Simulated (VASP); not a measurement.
## HF: single point with r2SCAN+rVV10

HF:

```
H F
1.0
     2.28124    0.00000    0.00000
     0.00000    2.28124    0.00000
     0.00000    0.00000    2.28124
H F
1 1
Cartesian
  0.0000 0.0000 0.0000
  1.1406 1.1406 1.1406
```

| Item | Value |
| --- | --- |
| Program | VASP 6.6.1 |
| Task | single point |
| Functional | r2SCAN |
| Dispersion | rVV10 |
| Potentials or basis | VASP PAW PBE potentials, release 64 (H, F) |
| Cutoff | 660 eV |
| k mesh | 12 × 12 × 12 |
| Occupations | fermi-dirac, width 0.03 eV |
| Spin | no spin polarisation |

```
Pressure               : -0.9 GPa
Band gap on the k mesh : zero (bands 4 and 5 overlap by 0.33 eV)
```

Levels at points of the mesh, in eV from the Fermi level:
```csv
k point,band 1,band 2,band 3,band 4,band 5,band 6,band 7,band 8
"(0.00, 0.00, 0.00)",-24.22,-1.02,-1.02,-1.02,-0.40,24.24,24.24,29.95
"(0.50, 0.00, 0.00)",-22.86,-7.73,-0.48,-0.48,5.25,15.18,29.41,29.41
"(0.50, 0.50, 0.00)",-21.86,-4.62,-4.62,-0.07,1.29,20.82,20.82,26.54
"(0.50, 0.50, 0.50)",-21.02,-3.41,-3.41,-3.41,4.33,16.42,16.42,16.42
```

It took 31 s on 1 thread of Intel(R) Xeon(R) Processor (Emerald Rapids), on a shared host, peak memory 0.18 GiB.

Caveat: the nearest neighbours stand farther apart than a usual bond; semilocal functionals underestimate gaps, and a narrow one can read as zero; the PAW data sets were made with another functional, which shifts forces and pressure a little.
